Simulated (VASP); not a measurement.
Wanted: the native input for a VASP 6.6.1 run.

| Item | Value |
| --- | --- |
| Task | relaxation of cell and atoms |
| Functional | r2SCAN |
| Potentials or basis | VASP PAW PBE potentials, release 64 (Li_sv, Se) |
| Cutoff | 830 eV |
| k mesh | 8 × 8 × 8 |
| Occupations | gaussian, width 0.01 eV |
| Spin | no spin polarisation |
| Target pressure | 15 GPa |
| Dipole correction | no |
| Further INCAR settings | ALGO = Normal; EDIFF = 1e-07; IBRION = 2; EDIFFG = -0.002; NSW = 100; ISIF = 3 |

Li2Se:

```
Li Se
1.0
     2.99341    2.99341    0.00000
    -2.99341    2.99341    0.00000
     0.00000    2.99341    2.99341
Li Se
2 1
Cartesian
  -1.4967 4.4901 1.4967
  1.4967 4.4901 1.4967
  0.0000 0.0000 0.0000
```

The input as run:

POSCAR

```
Li2Se
1.0
    2.9934064428      2.9934064428      0.0000000000
   -2.9934064428      2.9934064428      0.0000000000
    0.0000000000      2.9934064428      2.9934064428
Li Se
2 1
Direct
    0.2500000000      0.7500000000      0.5000000000
    0.7500000000      0.2500000000      0.5000000000
    0.0000000000      0.0000000000      0.0000000000
```

INCAR.step1

```
SYSTEM = Li2Se
ALGO = Normal
EDIFF = 1E-5
EDIFFG = -0.005
ENCUT = 830
GGA = PE
GGA_COMPAT = .False.
IBRION = 2
ISIF = 3
ISMEAR = 0
LASPH = .True.
LCHARG = .False.
LREAL = .False.
LWAVE = .True.
NELM = 120
NELMIN = 4
NSW = 100
PREC = Accurate
SIGMA = 0.01
```

INCAR.step2

```
SYSTEM = Li2Se
ALGO = Normal
EDIFF = 1E-7
EDIFFG = -0.002
ENCUT = 830
GGA_COMPAT = .False.
IBRION = 2
ISIF = 3
ISMEAR = 0
ISTART = 1
LASPH = .True.
LCHARG = .False.
LMIXTAU = .True.
LREAL = .False.
LWAVE = .False.
METAGGA = R2SCAN
NELM = 120
NELMIN = 4
NSW = 100
PREC = Accurate
PSTRESS = 150.0
SIGMA = 0.01
```

KPOINTS

```
k-points
0
Gamma
  8 8 8
  0 0 0
```

Potentials or basis: VASP PAW PBE potentials, release 64 (Li_sv, Se).

Command:

```bash
$ cat potpaw_PBE.64/Li_sv/POTCAR potpaw_PBE.64/Se/POTCAR > POTCAR
$ cp INCAR.step1 INCAR
$ mpirun -np 1 vasp_std > vasp.out
$ cp INCAR.step2 INCAR
$ mpirun -np 1 vasp_std > vasp.out
```

It gave:

```
Relaxed volume                                             : 13.79 Å³/atom
Relaxed cell                                               : a = 3.883 Å, b = 3.883 Å, c = 3.883 Å, α = 60.00°, β = 60.00°, γ = 90.00°
Space group after relaxing (to 0.1 Å)                      : Fm-3m (No. 225)
Energy change on relaxing (the run minimises the enthalpy) : +152.3 meV/atom
Ionic steps                                                : 3
Pressure after relaxing                                    : 15.0 GPa
Band gap on the k mesh                                     : 3.16 eV (least direct gap 5.26 eV)
```

Caveat: the cell is relaxed towards a set pressure, so the run minimises the enthalpy, not the energy; the volume moved by over 15 % at a fixed basis, so the end points are rough; the PAW data sets were made with another functional, which shifts forces and pressure a little.

Run time: 7.2 min on 1 thread of Intel(R) Xeon(R) Platinum 8488C (Sapphire Rapids), with other jobs on the host, peak memory 0.28 GiB.
